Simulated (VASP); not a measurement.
# AlNi (Pm-3m) in VASP: a series of runs

The runs below take AlNi through elastic constants, with PBEsol.

Program: VASP 6.6.1. These are calculated values, not measurements. Logs are shortened: lines on timing, memory, paths and dates and some standing lists are left out, and cuts for length are marked.

### 1 The cell of the first run

It takes space group Pm-3m (No. 221, cubic). The conventional cell has a = 2.841 Å, b = 2.841 Å, c = 2.841 Å, α = 90.00°, β = 90.00°, γ = 90.00°. Al (site symmetry m-3m) has 8 Ni at 2.46 Å and 6 Al at 2.84 Å within 3.2 Å. Ni (site symmetry m-3m) has 8 Al at 2.46 Å and 6 Ni at 2.84 Å within 3.2 Å.

### 2 Elastic constants, PBEsol

The input, INCAR:

```
SYSTEM = AlNi
ALGO = Normal
EDIFF = 1E-8
ENCUT = 600
GGA = PS
IBRION = 6
ISIF = 3
ISMEAR = -1
LASPH = .True.
LCHARG = .True.
LREAL = .False.
LWAVE = .False.
NELM = 100
NFREE = 2
NSW = 1
POTIM = 0.015
PREC = Accurate
SIGMA = 0.05
```

The input, KPOINTS:

```
k-points
0
Gamma
  16 16 16
  0 0 0
```

The input, POSCAR:

```
AlNi
1.0
    2.8412642513      0.0000000000      0.0000000000
    0.0000000000      2.8412642513      0.0000000000
    0.0000000000      0.0000000000      2.8412642513
Al Ni
1 1
Direct
    0.0000000000      0.0000000000      0.0000000000
    0.5000000000      0.5000000000      0.5000000000
```

Potentials or basis: VASP PAW PBE potentials, release 64 (Al, Ni).

Launch:

```sh
$ cat potpaw_PBE.64/Al/POTCAR potpaw_PBE.64/Ni/POTCAR > POTCAR
$ mpirun -np 1 vasp_std > vasp.out
```

OUTCAR:

```text
SYSTEM = AlNi
   EDIFF = 1E-8
   ENCUT = 600
   GGA = PS
   IBRION = 6
   ISIF = 3
   ISMEAR = -1
   LASPH = .True.
   LREAL = .False.
   NELM = 100
   NFREE = 2
   NSW = 1
   POTIM = 0.015
   PREC = Accurate

 ion  position               nearest neighbor table
   1  0.000  0.000  0.000-   2 2.46   2 2.46   2 2.46   2 2.46   2 2.46   2 2.46   2 2.46   2 2.46

   2  0.500  0.500  0.500-   1 2.46   1 2.46   1 2.46   1 2.46   1 2.46   1 2.46   1 2.46   1 2.46

  LATTYP: Found a simple cubic cell.
 ALAT       =     2.8412642513

  Lattice vectors:

 A1 = (   2.8412642513,   0.0000000000,   0.0000000000)
 A2 = (   0.0000000000,   2.8412642513,   0.0000000000)
 A3 = (   0.0000000000,   0.0000000000,   2.8412642513)

Analysis of symmetry for initial positions (statically):
=====================================================================
 Subroutine PRICEL returns:
 Original cell was already a primitive cell.

 Routine SETGRP: Setting up the symmetry group for a
 simple cubic supercell.

 Subroutine GETGRP returns: Found 48 space group operations
 (whereof 48 operations were pure point group operations)
 out of a pool of 48 trial point group operations.

The static configuration has the point symmetry O_h .

Analysis of symmetry for dynamics (positions and initial velocities):
=====================================================================
 Subroutine PRICEL returns:
 Original cell was already a primitive cell.

 Routine SETGRP: Setting up the symmetry group for a
 simple cubic supercell.

 Subroutine GETGRP returns: Found 48 space group operations
 (whereof 48 operations were pure point group operations)
 out of a pool of 48 trial point group operations.

The dynamic configuration has the point symmetry O_h .

 Subroutine INISYM returns: Found 48 space group operations
 (whereof 48 operations are pure point group operations),
 and found     1 'primitive' translations

----------------------------------------------------------------------------------------

                                     Primitive cell

  volume of cell :      22.9369

  direct lattice vectors                    reciprocal lattice vectors
     2.841264251  0.000000000  0.000000000     0.351956000  0.000000000  0.000000000
     0.000000000  2.841264251  0.000000000     0.000000000  0.351956000  0.000000000
     0.000000000  0.000000000  2.841264251     0.000000000  0.000000000  0.351956000

  length of vectors
     2.841264251  2.841264251  2.841264251     0.351956000  0.351956000  0.351956000

  position of ions in fractional coordinates (direct lattice)
     0.000000000  0.000000000  0.000000000
     0.500000000  0.500000000  0.500000000

  ion indices of the primitive-cell ions
   primitive index   ion index
                 1           1
                 2           2

----------------------------------------------------------------------------------------

 KPOINTS: k-points

Automatic generation of k-mesh.
 Grid dimensions read from file:
 generate k-points for:   16   16   16

 Generating k-lattice:

[... 105 lines left out ...]
  ---------------------------------------------------
  ext. energy  EPLUGINS =         0.00000000
  ---------------------------------------------------
  free energy    TOTEN  =       -11.58337321 eV

  energy without entropy =      -11.57716094  energy(sigma->0) =      -11.58026707

------------------------ aborting loop because EDIFF is reached ----------------------------------------

  FORCE on cell =-STRESS in cart. coord.  units (eV):
  Direction    XX          YY          ZZ          XY          YZ          ZX
  --------------------------------------------------------------------------------------
  -------------------------------------------------------------------------------------
  Total        0.5857062      0.5857062      0.5857062      0.0000000      0.0000000     -0.0000000
  in kB       40.9124550     40.9124550     40.9124550      0.0000000      0.0000000     -0.0000000
  external PRESSURE =      40.9124550 kB  Pullay stress =       0.0000000 kB
[... 89 lines left out ...]
  FREE ENERGIE OF THE ION-ELECTRON SYSTEM (eV)
  ---------------------------------------------------
  free  energy   TOTEN  =       -11.5702454204 eV

  energy  without entropy=      -11.5639759385  energy(sigma->0) =      -11.56711068

[... ionic steps 4 to 14 ...]

--------------------------------------- Ionic step       15  -------------------------------------------

 number of electron      12.9999999 magnetization

------------------------ aborting loop because EDIFF is reached ----------------------------------------
[... 67 lines left out ...]
--------------------------------------- Ionic step       17  -------------------------------------------

 number of electron      13.0000000 magnetization

 Free energy of the ion-electron system (eV)
  ---------------------------------------------------
  ext. energy  EPLUGINS =         0.00000000
  ---------------------------------------------------
  free energy    TOTEN  =       -11.58260658 eV

  energy without entropy =      -11.57639490  energy(sigma->0) =      -11.57950074

 E-fermi :  10.4579     XC(G=0): -12.3697

 val. band max:       10.4508436843   @ k =   0.4375   0.3125   0.5000
 cond. band min:      10.4640685365   @ k =   0.3125   0.1250   0.3750
 fundamental gap:      0.0132248521
 Fermi energy:        10.4578614474

 k-point     1 :       0.0000    0.0000    0.0000
  band No.  band energies     occupation
      1      -0.9834      2.00000
      2       7.0148      2.00000
      3       7.0150      2.00000
      4       8.8279      2.00000
      5       8.8282      2.00000
      6       8.8282      2.00000
      7      16.1319      0.00000
      8      16.1319      0.00000
      9      16.1319      0.00000
     10      18.7389      0.00000
[... 287 lines left out ...]
 k-point    24 :       0.5000    0.1250    0.0000
  band No.  band energies     occupation
      1       3.5594      2.00000
      2       3.7268      2.00000
      3       7.5848      2.00000
      4       8.0123      2.00000
      5       8.1084      2.00000
      6       8.8155      2.00000
      7       9.7806      2.00000
      8      17.5587      0.00000
      9      18.5346      0.00000
     10      21.1083      0.00000

 [... further k-points ...]
[... 5 lines left out ...]
  --------------------------------------------------------------------------------------
  -------------------------------------------------------------------------------------
  Total        0.5870377      0.5891986      0.5891986      0.0000000     -0.0000000     -0.0000000
  in kB       41.0054613     41.1563996     41.1563996      0.0000000     -0.0000000     -0.0000000
  external PRESSURE =      41.1060868 kB  Pullay stress =       0.0000000 kB
[... 17 lines left out ...]
  FREE ENERGIE OF THE ION-ELECTRON SYSTEM (eV)
  ---------------------------------------------------
  free  energy   TOTEN  =       -11.5826065815 eV

  energy  without entropy=      -11.5763949006  energy(sigma->0) =      -11.57950074

 INTERNAL STRAIN TENSORS FROM STRAINED CELLS
 ============================================

 INTERNAL STRAIN TENSOR FOR ION    1 for displacements in x,y,z  (eV/Angst):
          X           Y           Z          XY          YZ          ZX
  --------------------------------------------------------------------------------
  x     0.00000     0.00000     0.00000     0.00000     0.00000    -0.00000
  y     0.00000     0.00000     0.00000     0.00000     0.00000     0.00000
  z     0.00000     0.00000     0.00000     0.00000     0.00000     0.00000

 INTERNAL STRAIN TENSORS FROM DISPLACED ATOMS
 ============================================

 INTERNAL STRAIN TENSOR FOR ION    1 for displacements in x,y,z  (eV/Angst):
          X           Y           Z          XY          YZ          ZX
  --------------------------------------------------------------------------------
  x     0.00000     0.00000     0.00000     0.00000     0.00000     0.00000
  y     0.00000     0.00000     0.00000     0.00000     0.00000     0.00000
  z     0.00000     0.00000     0.00000     0.00000     0.00000     0.00000

 INTERNAL STRAIN TENSOR FOR ION    2 for displacements in x,y,z  (eV/Angst):
          X           Y           Z          XY          YZ          ZX
  --------------------------------------------------------------------------------
  x     0.00000     0.00000     0.00000     0.00000     0.00000     0.00000
  y     0.00000     0.00000     0.00000     0.00000     0.00000     0.00000
  z     0.00000     0.00000     0.00000     0.00000     0.00000     0.00000

 Eigenvectors and eigenvalues of the dynamical matrix
 ----------------------------------------------------

   1 f  =    9.486320 THz    59.604305 2PiTHz  316.429566 cm-1    39.232248 meV
             X         Y         Z           dx          dy          dz
      0.000000  0.000000  0.000000    -0.827574    0.000000    0.000000
      1.420632  1.420632  1.420632     0.561356   -0.000000    0.000000
[... 21 lines left out ...]
   6 f/i=    0.001874 THz     0.011774 2PiTHz    0.062509 cm-1     0.007750 meV
             X         Y         Z           dx          dy          dz
      0.000000  0.000000  0.000000    -0.000000    0.190791    0.527939
      1.420632  1.420632  1.420632    -0.000000    0.281272    0.778309

--------------------------------------------------------------------------------------------------------

 ELASTIC MODULI CONTR FROM IONIC RELAXATION (kBar)
 Direction    XX          YY          ZZ          XY          YZ          ZX
 --------------------------------------------------------------------------------
 XX           0.0000      0.0000      0.0000      0.0000      0.0000      0.0000
 YY           0.0000      0.0000      0.0000      0.0000      0.0000      0.0000
 ZZ           0.0000      0.0000      0.0000      0.0000      0.0000      0.0000
 XY           0.0000      0.0000      0.0000      0.0000      0.0000      0.0000
 YZ           0.0000      0.0000      0.0000      0.0000      0.0000      0.0000
 ZX           0.0000      0.0000      0.0000      0.0000      0.0000      0.0000
 --------------------------------------------------------------------------------

 TOTAL ELASTIC MODULI (kBar)
 Direction    XX          YY          ZZ          XY          YZ          ZX
 --------------------------------------------------------------------------------
 XX        2530.9555   1522.9011   1522.9011     -0.0000      0.0000      0.0000
 YY        1522.9011   2530.9555   1522.9011     -0.0000      0.0000     -0.0000
 ZZ        1522.9011   1522.9011   2530.9555      0.0000      0.0000      0.0000
 XY          -0.0000     -0.0000      0.0000   1349.4802      0.0000      0.0000
 YZ           0.0000      0.0000      0.0000      0.0000   1349.4802      0.0000
 ZX           0.0000     -0.0000      0.0000      0.0000      0.0000   1349.4802
 --------------------------------------------------------------------------------
```

It took 36 min on 1 thread of Intel Xeon 8259CL, shared host; peak memory 0.71 GiB.

What came out:

| Item | Value |
| --- | --- |
| Elastic constants C11, C12, C44 | 257, 156, 135 GPa |
| Voigt bulk modulus | 190 GPa |
| Highest phonon frequency at Γ | 316 cm⁻¹ |

Phonon frequencies in cm⁻¹ (negative: imaginary):
```
              q point        frequencies
(0.000, 0.000, 0.000)  0 0 0 316 316 316
```

Elastic tensor in Voigt notation (GPa, in the Cartesian axes of the cell as first typed):
```
257 156 156   0   0   0
156 257 156   0   0   0
156 156 257   0   0   0
  0   0   0 135   0   0
  0   0   0   0 135   0
  0   0   0   0   0 135
```

Clamped-ion elastic tensor (GPa):
```
257 156 156   0   0   0
156 257 156   0   0   0
156 156 257   0   0   0
  0   0   0 135   0   0
  0   0   0   0 135   0
  0   0   0   0   0 135
```

Pressure term: the cell is under a pressure of 4.1 GPa, the mean of the first three numbers on OUTCAR's first "in kB" line. VASP's IBRION = 6 tables leave the pressure out of the nine constants of the upper-left block (C11, C12, …, C33). This is a convention, and it matters only for a stressed cell: the moduli and the test of stability need the slopes of stress against strain, which include it. So 4.1 GPa was added to those nine, and the others, such as C44, are unchanged. That makes C11 257 GPa in place of 253, and the Voigt bulk modulus 190 GPa in place of 186. The table in the OUTCAR excerpt is as VASP printed it.

Caveat: the cell is under stress, which shifts elastic constants; the PAW data sets were made with another functional, which shifts forces and pressure a little. Spin polarisation is off, so any magnetic state and its effect on volume and gap are missing.

(Part 1 of 2 ends here.)
